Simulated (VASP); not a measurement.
# AlH7 (Pm-3m) in VASP: a series of runs, part 2 of 2

VASP 6.6.1. The steps go on from the part before.

## Step 3: Single point, PBE

This run uses another cell than the first one, of 8.66 Å³/atom.

File INCAR:

```
SYSTEM = AlH7
  PREC = Accurate
  ENCUT = 500
  EDIFF = 1E-6
  ISMEAR = 0
  SIGMA = 0.2
  LREAL = .FALSE.
  LASPH = .TRUE.
  NELM = 120
  ALGO = Normal
  ISIF = 2
  LWAVE = .FALSE.
  LCHARG = .FALSE.
  GGA = PE
  NBANDS = 15
  GGA_COMPAT = .FALSE.
```

File KPOINTS:

```
regular mesh
0
G
  4 4 4
  0 0 0
```

File POSCAR:

```
AlH7
1.0
    4.1064530899      0.0000000000      0.0000000000
    0.0000000000      4.1064530899      0.0000000000
    0.0000000000      0.0000000000      4.1064530899
Al H
1 7
Direct
    0.0000000000      0.0000000000      0.0000000000
    0.1001446651      0.5000000000      0.5000000000
    0.8998553349      0.5000000000      0.5000000000
    0.5000000000      0.1001446651      0.5000000000
    0.5000000000      0.8998553349      0.5000000000
    0.5000000000      0.5000000000      0.1001446651
    0.5000000000      0.5000000000      0.8998553349
    0.5000000000      0.5000000000      0.5000000000
```

Potentials or basis: VASP PAW PBE potentials, release 64 (Al, H).

Started as:

```bash
$ cat potpaw_PBE.64/Al/POTCAR potpaw_PBE.64/H/POTCAR > POTCAR
$ mpirun -np 1 vasp_std > vasp.out
```

OUTCAR:

```text
SYSTEM = AlH7
   PREC = Accurate
   ENCUT = 500
   EDIFF = 1E-6
   ISMEAR = 0
   LREAL = .FALSE.
   LASPH = .TRUE.
   NELM = 120
   ISIF = 2
   GGA = PE

 ion  position               nearest neighbor table
   1  0.000  0.000  0.000-
   2  0.100  0.500  0.500-   3 0.82
   3  0.900  0.500  0.500-   2 0.82
   4  0.500  0.100  0.500-   5 0.82
   5  0.500  0.900  0.500-   4 0.82
   6  0.500  0.500  0.100-   7 0.82
   7  0.500  0.500  0.900-   6 0.82
   8  0.500  0.500  0.500-

  LATTYP: Found a simple cubic cell.
 ALAT       =     4.1064530899

  Lattice vectors:

 A1 = (   4.1064530899,   0.0000000000,   0.0000000000)
 A2 = (   0.0000000000,   4.1064530899,   0.0000000000)
 A3 = (   0.0000000000,   0.0000000000,   4.1064530899)

Analysis of symmetry for initial positions (statically):
=====================================================================
 Subroutine PRICEL returns:
 Original cell was already a primitive cell.

 Routine SETGRP: Setting up the symmetry group for a
[... 341 lines left out ...]
      3      -5.5945      2.00000
      4      -2.6644      2.00000
      5      -1.7859      2.00000
      6       0.8957      2.00000
      7       0.8957      2.00000
      8       0.8957      2.00000
      9      11.3638      0.00000
     10      11.3638      0.00000
     11      11.3638      0.00000
     12      12.2713      0.00000
     13      12.2713      0.00000
     14      12.6878      0.00000
     15      14.9972      0.00000

------------------------ aborting loop because EDIFF is reached ----------------------------------------

  FORCE on cell =-STRESS in cart. coord.  units (eV):
  Direction    XX          YY          ZZ          XY          YZ          ZX
  --------------------------------------------------------------------------------------
  -------------------------------------------------------------------------------------
  Total       -0.0188593     -0.0188593     -0.0188593     -0.0000000      0.0000000     -0.0000000
  in kB       -0.4363515     -0.4363515     -0.4363515     -0.0000000      0.0000000     -0.0000000
  external PRESSURE =      -0.4363515 kB  Pullay stress =       0.0000000 kB

 VOLUME and BASIS-vectors are now :
 -----------------------------------------------------------------------------
  energy-cutoff  :      500.00
  volume of cell :       69.25
      direct lattice vectors                 reciprocal lattice vectors
     4.106453090  0.000000000  0.000000000     0.243519158  0.000000000  0.000000000
     0.000000000  4.106453090  0.000000000     0.000000000  0.243519158  0.000000000
     0.000000000  0.000000000  4.106453090     0.000000000  0.000000000  0.243519158

 POSITION                                       TOTAL-FORCE (eV/Angst)
 -----------------------------------------------------------------------------------
      0.00000      0.00000      0.00000         0.000000      0.000000      0.000000
      0.41124      2.05323      2.05323         0.000953      0.000000      0.000000
      3.69521      2.05323      2.05323        -0.000953      0.000000      0.000000
      2.05323      0.41124      2.05323        -0.000000      0.000953      0.000000
      2.05323      3.69521      2.05323         0.000000     -0.000953      0.000000
      2.05323      2.05323      0.41124         0.000000      0.000000      0.000953
      2.05323      2.05323      3.69521         0.000000      0.000000     -0.000953
      2.05323      2.05323      2.05323         0.000000      0.000000      0.000000
 -----------------------------------------------------------------------------------
    total drift:                                0.000000      0.000000     -0.000000

  FREE ENERGIE OF THE ION-ELECTRON SYSTEM (eV)
  ---------------------------------------------------
  free  energy   TOTEN  =       -23.0833518683 eV

  energy  without entropy=      -23.0486553683  energy(sigma->0) =      -23.06600362
```

OSZICAR:

```text
N       E                     dE             d eps       ncg     rms          rms(c)
DAV:   1    -0.354381431989E+01   -0.35438E+01   -0.34239E+03   300   0.475E+02
DAV:   2    -0.240076587600E+02   -0.20464E+02   -0.19078E+02   384   0.855E+01
DAV:   3    -0.251830618306E+02   -0.11754E+01   -0.11677E+01   405   0.174E+01
DAV:   4    -0.251895530594E+02   -0.64912E-02   -0.64907E-02   349   0.148E+00
DAV:   5    -0.251896673426E+02   -0.11428E-03   -0.11428E-03   384   0.193E-01    0.732E+00
DAV:   6    -0.235251088218E+02    0.16646E+01   -0.10628E+00   351   0.415E+00    0.349E+00
DAV:   7    -0.230738644145E+02    0.45124E+00   -0.13273E+00   349   0.424E+00    0.508E-01
DAV:   8    -0.230817643601E+02   -0.78999E-02   -0.73905E-02   335   0.143E+00    0.264E-01
DAV:   9    -0.230828586478E+02   -0.10943E-02   -0.42717E-03   356   0.271E-01    0.160E-01
DAV:  10    -0.230834548133E+02   -0.59617E-03   -0.24561E-03   349   0.208E-01    0.539E-02
DAV:  11    -0.230833447558E+02    0.11006E-03   -0.24070E-04   356   0.603E-02    0.127E-02
DAV:  12    -0.230833524253E+02   -0.76694E-05   -0.37698E-05   335   0.323E-02    0.429E-03
DAV:  13    -0.230833518683E+02    0.55702E-06   -0.13510E-06   315   0.519E-03
   1 F= -.23083352E+02 E0= -.23066004E+02  d E =-.346965E-01
```

stdout:

```text
POSCAR found type information on POSCAR AlH
 POSCAR found :  2 types and       8 ions
 scaLAPACK will be used
 LDA part: xc-table for (Slater+PW92), standard interpolation
 POSCAR, INCAR and KPOINTS ok, starting setup
 FFT: planning ... GRIDC
 FFT: planning ... GRID_SOFT
 FFT: planning ... GRID
 WAVECAR not read
 entering main loop
```

It took 12 s on 1 thread of Intel Xeon 8481C, shared host; peak memory 0.16 GiB.

Results:

```yaml
Free_energy: -23.0834 eV
Pressure: 0.0 GPa
Band_gap_on_the_k_mesh: zero (bands 5 and 6 overlap by 1.71 eV)
```

Levels at points of the mesh, in eV from the Fermi level:
```csv
k point,band 2,band 3,band 4,band 5,band 6,band 7,band 8,band 9
"(0.00, 0.00, 0.00)",-6.11,-6.11,-3.31,0.78,0.78,0.78,2.26,6.32
"(0.50, 0.00, 0.00)",-8.23,-5.97,-3.28,-0.21,2.27,2.27,2.53,3.31
"(0.50, 0.50, 0.00)",-7.56,-7.56,-4.51,-1.55,1.08,1.08,3.15,4.58
"(0.50, 0.50, 0.50)",-7.24,-7.24,-4.31,-3.43,-0.75,-0.75,-0.75,9.72
```

Caveat: the k points lie up to 0.38 Å⁻¹ apart, too coarse for converged energies and pressures of a metal.
